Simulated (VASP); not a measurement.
# Si2F3 (P6/mmm) in VASP: relaxation of cell and atoms with PBE

Aim: the relaxation of cell and atoms of Si2F3 with PBE.

All numbers are computed with VASP 6.6.1; they aren't measurements. Logs are shortened: lines on timing, memory, paths and dates and some standing lists are left out, and cuts for length are marked.

## 1. The cell of the first run

Symmetry: P6/mmm, No. 191, hexagonal system. Conventional cell: a = 4.594 Å, b = 4.594 Å, c = 2.549 Å, α = 90.00°, β = 90.00°, γ = 120.00°. Si (site symmetry -6m2) has 2 F at 1.27 Å within 1.7 Å. Within 1.7 Å of F (site symmetry -6m2) lie 2 Si at 1.27 Å. Within 3.4 Å of F (site symmetry 6/mmm) lie 8 F at 2.55 to 2.65 Å and 12 Si at 2.94 Å.

The cell was generated, and may not be a known phase.

## 2. Relaxation of cell and atoms, PBE

File INCAR:

```
  PREC = Accurate
  ENCUT = 1350
  EDIFF = 1E-7
  ISMEAR = 0
  SIGMA = 0.1
  LREAL = F
  LASPH = T
  NELM = 120
  ALGO = Normal
  ISIF = 3
  LWAVE = F
  LCHARG = F
  GGA = PE
  IBRION = 2
  NSW = 90
  EDIFFG = -0.04
  GGA_COMPAT = F
  NELMIN = 4
```

File KPOINTS:

```
regular mesh
0
Gamma
  6 6 6
```

File POSCAR:

```
Si2F3
1.0
    4.5942648200      0.0000000000      0.0000000000
   -2.2971324100      3.9787500400      0.0000000000
    0.0000000000      0.0000000000      2.5489863500
Si F
2 3
Direct
    0.3333333300      0.6666666700      0.5000000000
    0.6666666700      0.3333333300      0.5000000000
    0.3333333300      0.6666666700      0.0000000000
    0.6666666700      0.3333333300      0.0000000000
    0.0000000000      0.0000000000      0.0000000000
```

Potentials or basis: VASP PAW PBE potentials, release 64 (Si, F_h).

Run with:

```bash
$ cat potpaw_PBE.64/Si/POTCAR potpaw_PBE.64/F_h/POTCAR > POTCAR
$ mpirun -np 1 vasp_std > vasp.out
```

OUTCAR:

```text
PREC = Accurate
   ENCUT = 1350
   EDIFF = 1E-7
   ISMEAR = 0
   LREAL = F
   LASPH = T
   NELM = 120
   ISIF = 3
   GGA = PE
   IBRION = 2
   NSW = 90
   EDIFFG = -0.04
   NELMIN = 4

 ion  position               nearest neighbor table
   1  0.333  0.667  0.500-   3 1.27   3 1.27   2 2.65   2 2.65   2 2.65
   2  0.667  0.333  0.500-   4 1.27   4 1.27   1 2.65   1 2.65   1 2.65
   3  0.333  0.667  0.000-   1 1.27   1 1.27
   4  0.667  0.333  0.000-   2 1.27   2 1.27
   5  0.000  0.000  0.000-

  LATTYP: Found a hexagonal cell.
 ALAT       =     4.5942648200
 C/A-ratio  =     0.5548192039

  Lattice vectors:

 A1 = (   4.5942648200,   0.0000000000,   0.0000000000)
 A2 = (  -2.2971324100,   3.9787500400,   0.0000000000)
 A3 = (   0.0000000000,   0.0000000000,   2.5489863500)

Analysis of symmetry for initial positions (statically):
=====================================================================
 Subroutine PRICEL returns:
 Original cell was already a primitive cell.

 Routine SETGRP: Setting up the symmetry group for a
 hexagonal supercell.

 Subroutine GETGRP returns: Found 24 space group operations
 (whereof 24 operations were pure point group operations)
 out of a pool of 24 trial point group operations.

The static configuration has the point symmetry D_6h.

Analysis of symmetry for dynamics (positions and initial velocities):
=====================================================================
 Subroutine PRICEL returns:
 Original cell was already a primitive cell.

 Routine SETGRP: Setting up the symmetry group for a
 hexagonal supercell.

 Subroutine GETGRP returns: Found 24 space group operations
 (whereof 24 operations were pure point group operations)
 out of a pool of 24 trial point group operations.

The dynamic configuration has the point symmetry D_6h.

 Subroutine INISYM returns: Found 24 space group operations
 (whereof 24 operations are pure point group operations),
 and found     1 'primitive' translations

----------------------------------------------------------------------------------------

                                     Primitive cell

  volume of cell :      46.5940

  direct lattice vectors                    reciprocal lattice vectors
     4.594264820  0.000000000  0.000000000     0.217662681  0.125667608  0.000000000
    -2.297132410  3.978750040  0.000000000     0.000000000  0.251335216  0.000000000
     0.000000000  0.000000000  2.548986350     0.000000000  0.000000000  0.392312811

  length of vectors
     4.594264820  4.594264815  2.548986350     0.251335216  0.251335216  0.392312811

[... 83 lines left out ...]
   LASPH  =      T    aspherical Exc in radial PAW
   ENCUT  = 1350.0 eV  99.22 Ry    9.96 a.u.  13.76 13.76  7.64*2*pi/ulx,y,z
   NELM   =    120;   NELMIN=  4; NELMDL= -5     # of ELM steps
   EDIFF  = 0.1E-06   stopping-criterion for ELM
   LREAL  =      F    real-space projection
   EDIFFG = -.4E-01   stopping-criterion for IOM
   NSW    =     90    number of steps for IOM
   IBRION =      2    ionic relax: 0-MD 1-quasi-New 2-CG
   NFREE  =      1    steps in history (QN), initial steepest desc. (CG)
   ISIF   =      3    stress and relaxation
   ISYM   =      2    0-nonsym 1-usesym 2-fastsym
   POTIM  = 0.5000    time-step for ionic-motion
   TEBEG  =    0.0;   TEEND  =   0.0 temperature during run
   PSTRESS=    0.0 pullay stress
   NELECT =      29.0000    total number of electrons
   NUPDOWN=      -1.0000    fix difference up-down
   EMIN   =  10.00;   EMAX   =-10.00  energy-range for DOS
   EFERMI =   0.00;   METHOD = LEGACY
   ISMEAR =     0;   SIGMA  =   0.10  broadening in eV -4-tet -1-fermi 0-gaus
   EFERMI_NEDOS =   21; number of points for ismear=-14 and -15
   IALGO  =     38    algorithm
   IMIX   =      4    mixing-type and parameters
     AMIX     =   0.40;   BMIX     =  1.00
     AMIX_MAG =   1.60;   BMIX_MAG =  1.00
  volume/ion in A,a.u.               =       9.32        62.89
  Fermi-wavevector in a.u.,A,eV,Ry     =   1.397754  2.641372 26.581926  1.953716
  Thomas-Fermi vector in A             =   2.520979
   LORBIT       =      0    0 simple, 1 ext, 2 COOP (PROOUT), +10 PAW based schemes
   GGA     = PE    functional components
   LHFCALC =     F    Hartree Fock is set to
   AEXX    =    0.0000 exact exchange contribution
   IVDW    =     0    specifies the selected vdW correction
   LEPSILON=     F    determine dielectric tensor
   LRPA    =     F    only Hartree local field effects (RPA)
 conjugate gradient relaxation of ions
 non-spin polarized calculation
 Gauss-broadening in eV      SIGMA  =   0.10
  energy-cutoff  :     1350.00
  volume of cell :       46.59
 maximum number of plane-waves:      5284
 NGX is ok and might be reduce to    56

--------------------------------------- Ionic step        1  -------------------------------------------

 number of electron      29.0000002 magnetization

 Free energy of the ion-electron system (eV)
  ---------------------------------------------------
  ext. energy  EPLUGINS =         0.00000000
  ---------------------------------------------------
  free energy    TOTEN  =         1.38142223 eV

  energy without entropy =        1.38586172  energy(sigma->0) =        1.38364198

------------------------ aborting loop because EDIFF is reached ----------------------------------------

  FORCE on cell =-STRESS in cart. coord.  units (eV):
  Direction    XX          YY          ZZ          XY          YZ          ZX
  --------------------------------------------------------------------------------------
  -------------------------------------------------------------------------------------
  Total       -3.2515111     -3.2515111    184.7665872      0.0000000     -0.0000000      0.0000000
  in kB     -111.8061338   -111.8061335   6353.3653295      0.0000000     -0.0000000      0.0000000
  external PRESSURE =    2043.2510207 kB  Pullay stress =       0.0000000 kB
[... 1638 lines left out ...]
     17       8.9840      0.00000
     18      11.4550      0.00000

 [... further k-points ...]

[... ionic steps 4 to 9 ...]

--------------------------------------- Ionic step       10  -------------------------------------------

 number of electron      29.0000011 magnetization

------------------------ aborting loop because EDIFF is reached ----------------------------------------
[... 73 lines left out ...]
--------------------------------------- Ionic step       12  -------------------------------------------

 number of electron      29.0000011 magnetization

 Free energy of the ion-electron system (eV)
  ---------------------------------------------------
  ext. energy  EPLUGINS =         0.00000000
  ---------------------------------------------------
  free energy    TOTEN  =       -22.67206724 eV

  energy without entropy =      -22.66581557  energy(sigma->0) =      -22.66894140

 E-fermi :   4.2333     XC(G=0): -10.3140

 val. band max:        4.2101756783   @ k =   0.3333   0.3333   0.5000
 cond. band min:       4.2508446928   @ k =   0.3333   0.3333   0.1667
 fundamental gap:      0.0406690145
 Fermi energy:         4.2333059642
[... 536 lines left out ...]
  FREE ENERGIE OF THE ION-ELECTRON SYSTEM (eV)
  ---------------------------------------------------
  free  energy   TOTEN  =       -22.6720672362 eV

  energy  without entropy=      -22.6658155682  energy(sigma->0) =      -22.66894140

 reached required accuracy - stopping structural energy minimisation
```

OSZICAR:

```text
N       E                     dE             d eps       ncg     rms          rms(c)
DAV:   1     0.400481028133E+03    0.40048E+03   -0.27598E+04  1008   0.327E+03
DAV:   2     0.356451437903E+02   -0.36484E+03   -0.35657E+03  1448   0.531E+02
DAV:   3    -0.154170242422E+01   -0.37187E+02   -0.36474E+02  1124   0.173E+02
DAV:   4    -0.225642374395E+01   -0.71472E+00   -0.71301E+00  1204   0.246E+01
[... 176 lines left out ...]
DAV:   4    -0.226720822615E+02    0.76344E-04   -0.37816E-04  1064   0.125E-01    0.358E-02
DAV:   5    -0.226720690971E+02    0.13164E-04   -0.66083E-05  1250   0.712E-02    0.118E-02
DAV:   6    -0.226720674098E+02    0.16873E-05   -0.11542E-05  1152   0.302E-02    0.326E-03
DAV:   7    -0.226720673027E+02    0.10713E-06   -0.98499E-07  1068   0.796E-03    0.157E-03
DAV:   8    -0.226720672362E+02    0.66440E-07   -0.17731E-07   546   0.287E-03
  12 F= -.22672067E+02 E0= -.22668941E+02  d E =-.349385E-03
```

CONTCAR:

```text
Si2F3
   1.00000000000000
     4.4264326190305034   -0.0000000000000000   -0.0000000000000000
    -2.2132163095152517    3.8334030910191936   -0.0000000000000000
     0.0000000000000000    0.0000000000000000    3.5738819021547181
  Si              F
     2     3
Direct
     0.3333333300000021    0.6666666699999979    0.5000000000000000
     0.6666666699999979    0.3333333300000021    0.5000000000000000
     0.3333333300000021    0.6666666699999979    0.0000000000000000
     0.6666666699999979    0.3333333300000021    0.0000000000000000
     0.0000000000000000    0.0000000000000000    0.0000000000000000

  0.00000000E+00  0.00000000E+00  0.00000000E+00
  0.00000000E+00  0.00000000E+00  0.00000000E+00
  0.00000000E+00  0.00000000E+00  0.00000000E+00
  0.00000000E+00  0.00000000E+00  0.00000000E+00
  0.00000000E+00  0.00000000E+00  0.00000000E+00
```

Run time: 15 min. Hardware: 1 thread of Intel Xeon Platinum 8259CL at 2.50GHz (Skylake/Cascade Lake), shared host; peak memory 0.37 GiB.

Results:

```yaml
Free_energy: -22.6721 eV
Relaxed_volume: 12.13 Å³/atom
Relaxed_cell: a = 4.426 Å, b = 4.426 Å, c = 3.574 Å, α = 90.00°, β = 90.00°, γ = 120.00°
Space_group_after_relaxing_to_0.1_Å: P6/mmm (No. 191)
Pressure_after_relaxing: 0.0 GPa
Band_gap_on_the_k_mesh: zero (an odd number of electrons rules out a gap without spin polarisation)
```

Final structure:
```
CELL_PARAMETERS angstrom
4.42643 0.00000 0.00000
-2.21322 3.83340 0.00000
0.00000 0.00000 3.57388
ATOMIC_POSITIONS crystal
Si 0.33333 0.66667 0.50000
Si 0.66667 0.33333 0.50000
F 0.33333 0.66667 0.00000
F 0.66667 0.33333 0.00000
F 0.00000 0.00000 0.00000
```

Caveat: the k points lie up to 0.29 Å⁻¹ apart in the final cell, too coarse for converged energies and pressures of a metal; the volume moved by over 15 % at a fixed basis, so the end points are rough; an odd number of electrons without spin polarisation forces a metal; a magnetic or distorted state may lie lower.

The gap in the log of VASP goes by the Fermi energy; the results here count the filled bands.